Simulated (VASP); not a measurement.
# Hf4Si3O16 (a cell with a defect) in VASP: a series of runs

The runs below take Hf4Si3O16 (a cell with a defect) through single point, with PBE, r2SCAN.

Everything below comes from runs of VASP 6.6.1. Logs are shortened: lines on timing, memory, paths and dates and some standing lists are left out, and cuts for length are marked.

## Step 1: The cell of the first run

The cell holds a defect, 23 atoms: a = 6.647 Å, b = 6.647 Å, c = 6.015 Å, α = 90.00°, β = 90.00°, γ = 90.00°.

## Step 2: Single point, PBE, collinear spin

Contents of INCAR:

```
SYSTEM = Hf4Si3O16
PREC     = Accurate       ! precision mode
ENCUT    = 520            ! plane-wave cutoff, eV
EDIFF    = 1E-6           ! SCF threshold, eV
ISMEAR   = -1             ! smearing method
SIGMA    = 0.01           ! smearing width, eV
LREAL    = .FALSE.        ! projectors in reciprocal space
LASPH    = .TRUE.         ! aspherical terms in the spheres
NELM     = 200            ! most SCF steps
ALGO     = Normal         ! electronic algorithm
ISIF     = 2              ! what is computed and relaxed
LWAVE    = .FALSE.        ! write WAVECAR
LCHARG   = .TRUE.         ! write CHGCAR
ISPIN    = 2              ! spin polarisation
MAGMOM   = 0 -0.01 0 0 0 0 0 0 -0.53 0.05 0.01 0 -0.03 0.01 0.69 0.66 -0.03 0.01 0.01 0.03 0.14 0.01 1.05 ! initial moments
LORBIT   = 11             ! projections on sites
NUPDOWN  = 2.0            ! fixed moment
LMAXMIX  = 4              ! l up to which the mixer works
GGA      = PE             ! functional
LELF     = .TRUE.         ! ELF
LVHAR    = .TRUE.       
NBANDS   = 95             ! bands
GGA_COMPAT= .FALSE.
```

Contents of KPOINTS:

```
regular mesh
0
G
  1 1 1
  0 0 0
```

Contents of POSCAR:

```
Hf4Si3O16
1.0
    6.6465279248      0.0000000000      0.0000000000
    0.0000000000      6.6465279248      0.0000000000
    0.0000000000      0.0000000000      6.0147349639
Hf Si O
4 3 16
Direct
   -0.0025648327      0.0000151482     -0.0000293143
    0.4984587732      0.4985210928      0.5016090935
   -0.0000447116      0.4985857525      0.2500084940
    0.4993767093      0.0018739626      0.7490991172
   -0.0038012577      0.4985442201      0.7544286063
    0.4997019523      0.0015823994      0.2454324973
   -0.0010586005      0.0010733276      0.4998885211
    0.0022633072      0.8155126416      0.3207628866
    0.5326069600      0.3179206294      0.8120240897
    0.1847075460      0.4848790025      0.5797796774
    0.6838059576     -0.0080952609      0.0662364096
    0.3152044034      0.0114131132      0.0650256936
    0.8174483450      0.5013510225      0.5669751355
   -0.0083957554      0.1828299751      0.3171034098
    0.4924212772      0.6950206477      0.7825838466
    0.3048867595      0.4876157588      0.2179119462
    0.8158665932     -0.0011191283      0.6815355873
    0.0043949488      0.6844965993      0.9325668762
    0.5076529514      0.1826209862      0.4288910982
   -0.0144771488      0.3168567717      0.9375825268
    0.4947551581      0.8146840368      0.4244957298
    0.1828950424      0.0086148084      0.6803230990
    0.6737882315      0.5287510753      0.1848152503
```

Potentials or basis: VASP PAW PBE potentials, release 64 (Hf_pv, Si, O).

The run is started by

```sh
cat potpaw_PBE.64/Hf_pv/POTCAR potpaw_PBE.64/Si/POTCAR potpaw_PBE.64/O/POTCAR > POTCAR
mpirun -np 1 vasp_gam > vasp.out
```

OUTCAR:

```text
SYSTEM = Hf4Si3O16
   PREC = Accurate
   ENCUT = 520
   EDIFF = 1E-6
   ISMEAR = -1
   LREAL = .FALSE.
   LASPH = .TRUE.
   NELM = 200
   ISIF = 2
   ISPIN = 2
   LORBIT = 11
   NUPDOWN = 2.0
   GGA = PE

 ion  position               nearest neighbor table
   1  0.997  0.000  1.000-  11 2.12  18 2.14  20 2.14  12 2.15  14 2.26  17 2.26  22 2.28   8 2.29
                             7 3.01   7 3.01   4 3.64   3 3.64   3 3.66   4 3.66
   2  0.498  0.499  0.502-  15 2.14  16 2.14  10 2.14  19 2.15  21 2.15  13 2.16   9 2.23  23 2.24
                             4 3.62   3 3.64   3 3.66   4 3.66
   3  1.000  0.499  0.250-  16 2.04  14 2.14   8 2.15  23 2.21  20 2.24  13 2.26  18 2.27  10 2.33
                             5 2.98   5 3.03   1 3.64   2 3.64   1 3.66   2 3.66
   4  0.499  0.002  0.749-  15 2.05  17 2.14  22 2.14   9 2.15  12 2.26  11 2.27  19 2.27  21 2.32
                             6 2.99   6 3.03   2 3.62   1 3.64   1 3.66   2 3.66
   5  0.996  0.499  0.754-  20 1.64  18 1.64  10 1.64  13 1.64   3 2.98   3 3.03
   6  0.500  0.002  0.245-  11 1.63  19 1.63  12 1.64  21 1.64   4 2.99   4 3.03
   7  0.999  0.001  0.500-  14 1.63  17 1.64  22 1.64   8 1.64   1 3.01   1 3.01
   8  0.002  0.816  0.321-   7 1.64   3 2.15   1 2.29
   9  0.533  0.318  0.812-   4 2.15   2 2.23
  10  0.185  0.485  0.580-   5 1.64   2 2.14   3 2.33
  11  0.684  0.992  0.066-   6 1.63   1 2.12   4 2.27
  12  0.315  0.011  0.065-   6 1.64   1 2.15   4 2.26
  13  0.817  0.501  0.567-   5 1.64   2 2.16   3 2.26
  14  0.992  0.183  0.317-   7 1.63   3 2.14   1 2.26
  15  0.492  0.695  0.783-   4 2.05   2 2.14
  16  0.305  0.488  0.218-   3 2.04   2 2.14
  17  0.816  0.999  0.682-   7 1.64   4 2.14   1 2.26
  18  0.004  0.684  0.933-   5 1.64   1 2.14   3 2.27
  19  0.508  0.183  0.429-   6 1.63   2 2.15   4 2.27
  20  0.986  0.317  0.938-   5 1.64   1 2.14   3 2.24
  21  0.495  0.815  0.424-   6 1.64   2 2.15   4 2.32
  22  0.183  0.009  0.680-   7 1.64   4 2.14   1 2.28
  23  0.674  0.529  0.185-   3 2.21   2 2.24

  LATTYP: Found a simple tetragonal cell.
 ALAT       =     6.6465279248
 C/A-ratio  =     0.9049439094

  Lattice vectors:

 A1 = (   6.6465279248,   0.0000000000,   0.0000000000)
 A2 = (   0.0000000000,   6.6465279248,   0.0000000000)
 A3 = (   0.0000000000,   0.0000000000,   6.0147349639)

Analysis of symmetry for initial positions (statically):
=====================================================================
 Subroutine PRICEL returns:
 Original cell was already a primitive cell.

 Routine SETGRP: Setting up the symmetry group for a
 simple tetragonal supercell.

 Subroutine GETGRP returns: Found  1 space group operations
 (whereof  1 operations were pure point group operations)
 out of a pool of 16 trial point group operations.

The static configuration has the point symmetry C_1 .

Analysis of symmetry for dynamics (positions and initial velocities):
=====================================================================
 Subroutine PRICEL returns:
 Original cell was already a primitive cell.

 Routine SETGRP: Setting up the symmetry group for a
 simple tetragonal supercell.

 Subroutine GETGRP returns: Found  1 space group operations
 (whereof  1 operations were pure point group operations)
 out of a pool of 16 trial point group operations.

The dynamic configuration has the point symmetry C_1 .

Analysis of structural, dynamic, and magnetic symmetry:
=====================================================================
 Subroutine PRICEL returns:
 Original cell was already a primitive cell.

 Routine SETGRP: Setting up the symmetry group for a
 simple tetragonal supercell.

 Subroutine GETGRP returns: Found  1 space group operations
 (whereof  1 operations were pure point group operations)
 out of a pool of 16 trial point group operations.

The overall configuration has the point symmetry C_1 .

 Subroutine INISYM returns: Found  1 space group operations
 (whereof  1 operations are pure point group operations),
 and found     1 'primitive' translations

----------------------------------------------------------------------------------------

                                     Primitive cell

  volume of cell :     265.7089

  direct lattice vectors                    reciprocal lattice vectors
     6.646527925  0.000000000  0.000000000     0.150454495  0.000000000  0.000000000
     0.000000000  6.646527925  0.000000000     0.000000000  0.150454495  0.000000000
     0.000000000  0.000000000  6.014734964     0.000000000  0.000000000  0.166258365

  length of vectors
[... 92 lines left out ...]
   ISTART =      0    job   : 0-new  1-cont  2-samecut
   ICHARG =      2    charge: 1-file 2-atom 10-const
   ISPIN  =      2    spin polarized calculation?
   LNONCOLLINEAR =      F non collinear calculations
   LSORBIT =      F    spin-orbit coupling
   LASPH  =      T    aspherical Exc in radial PAW
   ENCUT  =  520.0 eV  38.22 Ry    6.18 a.u.  12.36 12.36 11.18*2*pi/ulx,y,z
   NELM   =    200;   NELMIN=  2; NELMDL= -5     # of ELM steps
   EDIFF  = 0.1E-05   stopping-criterion for ELM
   LREAL  =      F    real-space projection
   EDIFFG = 0.1E-04   stopping-criterion for IOM
   NSW    =      0    number of steps for IOM
   IBRION =     -1    ionic relax: 0-MD 1-quasi-New 2-CG
   NFREE  =      0    steps in history (QN), initial steepest desc. (CG)
   ISIF   =      2    stress and relaxation
   ISYM   =      2    0-nonsym 1-usesym 2-fastsym
   POTIM  = 0.5000    time-step for ionic-motion
   TEBEG  =    0.0;   TEEND  =   0.0 temperature during run
   PSTRESS=    0.0 pullay stress
   NELECT =     148.0000    total number of electrons
   NUPDOWN=       2.0000    fix difference up-down
   EMIN   =  10.00;   EMAX   =-10.00  energy-range for DOS
   EFERMI =   0.00;   METHOD = LEGACY
   ISMEAR =    -1;   SIGMA  =   0.01  broadening in eV -4-tet -1-fermi 0-gaus
   EFERMI_NEDOS =   21; number of points for ismear=-14 and -15
   IALGO  =     38    algorithm
   IMIX   =      4    mixing-type and parameters
     AMIX     =   0.40;   BMIX     =  1.00
     AMIX_MAG =   1.60;   BMIX_MAG =  1.00
  volume/ion in A,a.u.               =      11.55        77.96
  Fermi-wavevector in a.u.,A,eV,Ry     =   1.346976  2.545416 24.685671  1.814346
  Thomas-Fermi vector in A             =   2.474765
   LORBIT       =     11    0 simple, 1 ext, 2 COOP (PROOUT), +10 PAW based schemes
   GGA     = PE    functional components
   LHFCALC =     F    Hartree Fock is set to
   AEXX    =    0.0000 exact exchange contribution
   IVDW    =     0    specifies the selected vdW correction
   LEPSILON=     F    determine dielectric tensor
   LRPA    =     F    only Hartree local field effects (RPA)
 spin polarized calculation
  energy-cutoff  :      520.00
  volume of cell :      265.71
 maximum number of plane-waves:      3592
 NGX is ok and might be reduce to    50
   NGX = 25   NGY = 25   NGZ = 23

 number of electron     148.0000018 magnetization       2.0000003

 Free energy of the ion-electron system (eV)
  ---------------------------------------------------
  ext. energy  EPLUGINS =         0.00000000
  ---------------------------------------------------
  free energy    TOTEN  =      -194.67305129 eV

  energy without entropy =     -194.67305111  energy(sigma->0) =     -194.67305120

 E-fermi :   2.5242     XC(G=0): -10.6575

 val. band max:        2.3805847486   @ k =   0.0000   0.0000   0.0000
 cond. band min:       2.6677835037   @ k =   0.0000   0.0000   0.0000
 fundamental gap:      0.2871987551
 Fermi energy:         2.6500095886

 spin component 1

 k-point     1 :       0.0000    0.0000    0.0000
  band No.  band energies     occupation
      1     -27.4644      1.00000
      2     -27.4591      1.00000
      3     -27.4575      1.00000
      4     -27.2469      1.00000
      5     -27.2442      1.00000
      6     -27.2203      1.00000
[... 78 lines left out ...]
     85       8.7279      0.00000
     86       8.7893      0.00000
 Fermi energy:         2.5241845902

 spin component 2

 k-point     1 :       0.0000    0.0000    0.0000
  band No.  band energies     occupation
      1     -27.4663      1.00000
      2     -27.4614      1.00000
      3     -27.4590      1.00000
      4     -27.2594      1.00000
      5     -27.2405      1.00000
      6     -27.2232      1.00000
[... 78 lines left out ...]
     85       8.7463      0.00000
     86       8.8247      0.00000
 [bands above 86 left out]

------------------------ aborting loop because EDIFF is reached ----------------------------------------

  FORCE on cell =-STRESS in cart. coord.  units (eV):
  Direction    XX          YY          ZZ          XY          YZ          ZX
  --------------------------------------------------------------------------------------
  -------------------------------------------------------------------------------------
  Total       -1.9753210     -1.1206671      3.4299222      0.0228681     -0.1410422     -0.1126048
  in kB      -11.9108323     -6.7574222     20.6818172      0.1378903     -0.8504592     -0.6789866
  external PRESSURE =       0.6711876 kB  Pullay stress =       0.0000000 kB

 VOLUME and BASIS-vectors are now :
 -----------------------------------------------------------------------------
  energy-cutoff  :      520.00
  volume of cell :      265.71
      direct lattice vectors                 reciprocal lattice vectors
     6.646527925  0.000000000  0.000000000     0.150454495  0.000000000  0.000000000
     0.000000000  6.646527925  0.000000000     0.000000000  0.150454495  0.000000000
     0.000000000  0.000000000  6.014734964     0.000000000  0.000000000  0.166258365

 POSITION                                       TOTAL-FORCE (eV/Angst)
 -----------------------------------------------------------------------------------
      6.62948      0.00010      6.01456         0.026111     -0.075137      0.030992
      3.31302      3.31343      3.01705         0.027816      0.235600     -0.229108
      6.64623      3.31386      1.50373        -0.408442      0.026695     -0.552684
      3.31912      0.01246      4.50563         0.143747     -0.156493      0.321200
      6.62126      3.31359      4.53769         0.027290      0.004524     -0.001690
      3.32128      0.01052      1.47621         0.016914     -0.102353      0.154190
[... 15 lines left out ...]
      1.21562      0.05726      4.09196         0.287692      0.074530     -0.546244
      4.47835      3.51436      1.11161         0.274750     -0.089288      0.031503
 -----------------------------------------------------------------------------------
    total drift:                                0.001325     -0.001083      0.000758

  FREE ENERGIE OF THE ION-ELECTRON SYSTEM (eV)
  ---------------------------------------------------
  free  energy   TOTEN  =      -194.6730512863 eV

  energy  without entropy=     -194.6730511080  energy(sigma->0) =     -194.67305120

 total charge

# of ion       s       p       d       tot
------------------------------------------
    1        0.261   6.616   1.282   8.159
    2        0.277   6.646   1.360   8.283
    3        0.277   6.599   1.351   8.227
    4        0.279   6.605   1.360   8.244
    5        0.652   0.995   0.000   1.647
    6        0.652   0.995   0.000   1.647
[... 15 lines left out ...]
   22        1.548   3.612   0.000   5.160
   23        1.590   3.234   0.000   4.824
--------------------------------------------------
tot         27.978  85.936   5.353 119.267

 magnetization (x)

# of ion       s       p       d       tot
------------------------------------------
    1       -0.000  -0.001  -0.003  -0.004
    2       -0.003   0.005  -0.021  -0.019
    3        0.001  -0.028   0.006  -0.022
    4       -0.005   0.034  -0.030  -0.001
    5       -0.000  -0.003   0.000  -0.004
    6        0.001   0.004   0.000   0.005
[... 15 lines left out ...]
   22        0.001   0.038   0.000   0.038
   23        0.007   0.438   0.000   0.445
--------------------------------------------------
tot          0.023   1.678  -0.048   1.654
```

It took 3.5 min on 1 thread of Intel Xeon 8481C, shared host; peak memory 0.43 GiB.

What came out:

| Quantity | Value |
| --- | --- |
| Free energy | -194.6731 eV |
| Pressure | 0.1 GPa |
| Largest force | 0.688 eV/Å |
| Net moment | 2.00 μB per cell |
| Site moments | Hf -0.00, -0.02 (each value once); Si -0.00, +0.01 (each value once); O +0.05, +0.79, -0.04, +0.02, +0.03, +0.06, +0.63, -0.55, +0.04, +0.00, +0.11, +0.45 (each value once) μB |
| Valence electrons inside the program's atomic spheres | Hf 8.16, 8.28, 8.23, 8.24; Si 1.65, 1.66 (each value once); O 5.16, 4.84, 5.15, 5.17, 4.91, 4.92, 5.14, 4.82 (each value once) |

Forces in eV/Å, atoms in the order of the input:
```
Hf   0.026 -0.075  0.031
Hf   0.028  0.236 -0.229
Hf  -0.408  0.027 -0.553
Hf   0.144 -0.156  0.321
Si   0.027  0.005 -0.002
Si   0.017 -0.102  0.154
Si  -0.059  0.091 -0.058
O   -0.016 -0.264  0.611
O   -0.129  0.160  0.141
O    0.025 -0.016  0.459
O    0.257  0.023  0.401
O   -0.289  0.049  0.443
O   -0.056 -0.036  0.411
O   -0.062  0.143  0.559
O   -0.043 -0.097  0.295
O    0.085  0.004 -0.067
O   -0.258  0.025 -0.513
O    0.060  0.314 -0.541
O    0.077 -0.088 -0.280
O    0.015 -0.290 -0.468
O   -0.003  0.064 -0.601
O    0.288  0.075 -0.546
O    0.275 -0.089  0.032
```

Stress tensor (GPa, compression positive):
```
-1.19  0.01 -0.07
 0.01 -0.68 -0.09
-0.07 -0.09  2.07
```

Caveat: the k points lie up to 1.04 Å⁻¹ apart, too coarse for converged energies, forces and pressures; spin-orbit coupling is left out, which moves the levels of the heavy elements; the total moment is fixed, so each spin has its own Fermi level and the state may be an excited one.

## Step 3: Single point, r2SCAN

Contents of POSCAR:

```
Hf4Si3O16
1.0
    6.6465279248      0.0000000000      0.0000000000
    0.0000000000      6.6465279248      0.0000000000
    0.0000000000      0.0000000000      6.0147349639
Hf Si O
4 3 16
Direct
    0.0001146635     -0.0003855275     -0.0078740795
    0.5306435146      0.4952386898      0.5216155983
   -0.0579554471      0.5024910558      0.2182010364
    0.5013785292      0.0131837605      0.7501842894
    0.0122030117      0.4941249701      0.7501959767
    0.5010432769      0.0011906628      0.2429683597
   -0.0044217134      0.0016884718      0.4890531149
   -0.0121857670      0.8213886375      0.3003712293
    0.5555148521      0.3145066651      0.8168138250
    0.2173442179      0.4246618942      0.6085459722
    0.6836963042      0.0011243040      0.0607279026
    0.3138562187      0.0082287452      0.0655319705
    0.8475490177      0.5145996219      0.5579669190
   -0.0155600165      0.1878712530      0.3100273593
    0.4921119710      0.7063658969      0.7704104069
    0.2327252780      0.5144177663      0.3853450983
    0.8190688654     -0.0040613849      0.6783393895
    0.0153823515      0.6809487661      0.9229418524
    0.5022071863      0.1797979072      0.4281482318
   -0.0024483399      0.3146509403      0.9304756260
    0.5250768656      0.8045291281      0.4074090451
    0.1839302290     -0.0012667652      0.6667347321
    0.6486562488      0.5054283408      0.1928834880
```

Contents of INCAR.step1:

```
SYSTEM = Hf4Si3O16
ALGO     = Normal         ! electronic algorithm
EDIFF    = 1E-5           ! SCF threshold, eV
ENCUT    = 580            ! plane-wave cutoff, eV
GGA      = PE             ! functional
GGA_COMPAT= .FALSE.      
ISMEAR   = -1             ! smearing method
LASPH    = .TRUE.         ! aspherical terms in the spheres
LCHARG   = .FALSE.        ! write CHGCAR
LREAL    = .FALSE.        ! projectors in reciprocal space
LWAVE    = .TRUE.         ! write WAVECAR
NBANDS   = 91             ! bands
NELM     = 120            ! most SCF steps
PREC     = Accurate       ! precision mode
SIGMA    = 0.01           ! smearing width, eV
```

Contents of INCAR.step2:

```
SYSTEM = Hf4Si3O16
ALGO     = Normal         ! electronic algorithm
EDIFF    = 1E-6           ! SCF threshold, eV
ENCUT    = 580            ! plane-wave cutoff, eV
GGA_COMPAT= .FALSE.      
ISIF     = 2              ! what is computed and relaxed
ISMEAR   = -1             ! smearing method
ISTART   = 1            
LASPH    = .TRUE.         ! aspherical terms in the spheres
LCHARG   = .TRUE.         ! write CHGCAR
LELF     = .TRUE.         ! ELF
LMIXTAU  = .TRUE.       
LREAL    = .FALSE.        ! projectors in reciprocal space
LVHAR    = .TRUE.       
LWAVE    = .FALSE.        ! write WAVECAR
METAGGA  = R2SCAN         ! meta-GGA
NBANDS   = 91             ! bands
NELM     = 120            ! most SCF steps
PREC     = Accurate       ! precision mode
SIGMA    = 0.01           ! smearing width, eV
```

Contents of KPOINTS:

```
Automatic mesh
0
Gamma
  1 1 1
  0.25 0.25 0.25
```

Potentials or basis: VASP PAW PBE potentials, release 64 (Hf_pv, Si, O).

The run is started by

```sh
cat potpaw_PBE.64/Hf_pv/POTCAR potpaw_PBE.64/Si/POTCAR potpaw_PBE.64/O/POTCAR > POTCAR
cp INCAR.step1 INCAR
mpirun -np 1 vasp_std > vasp.out
cp INCAR.step2 INCAR
mpirun -np 1 vasp_std > vasp.out
```

Run time: 12 min. Hardware: 1 thread of Intel Xeon (Emerald Rapids), shared host; peak memory 0.45 GiB.

Results (log left out):

```yaml
Free_energy: -370.3673 eV
Pressure: -3.3 GPa
Largest_force: 0.748 eV/Å
Band_gap_on_the_k_mesh: 0.09 eV
```

Forces on the atoms (eV/Å):
```
Hf  -0.154 -0.042  0.103
Hf  -0.133  0.155  0.201
Hf  -0.144  0.012  0.096
Hf   0.198  0.214  0.235
Si  -0.025 -0.071  0.077
Si   0.255 -0.118 -0.125
Si  -0.008 -0.052 -0.093
O   -0.015  0.213  0.061
O   -0.174 -0.191 -0.702
O   -0.097  0.146  0.081
O   -0.034 -0.074  0.000
O    0.037 -0.028  0.018
O    0.062 -0.093 -0.016
O   -0.018 -0.096  0.078
O    0.100  0.000 -0.262
O   -0.001  0.015 -0.059
O    0.099  0.051 -0.004
O   -0.027 -0.165 -0.027
O    0.081 -0.161  0.087
O   -0.042  0.130 -0.041
O   -0.253  0.311 -0.042
O   -0.108  0.030 -0.042
O    0.400 -0.184  0.375
```

Stress tensor (GPa, compression positive):
```
-1.79 -0.20 -0.50
-0.20 -5.21 -0.81
-0.50 -0.81 -2.97
```

Levels at points of the mesh, in eV from the valence-band top:
| k point | band 70 | band 71 | band 72 | band 73 | band 74 | band 75 | band 76 | band 77 | band 78 | band 79 |
| --- | --- | --- | --- | --- | --- | --- | --- | --- | --- | --- |
| (0.25, 0.25, 0.25) | -0.57 | -0.48 | -0.28 | -0.20 | -0.13 | 0.24 | 4.32 | 5.64 | 5.93 | 6.28 |

Caveat: the PAW data sets were made with another functional, which shifts forces and pressure a little; spin-orbit coupling is left out, which moves the levels of the heavy elements.
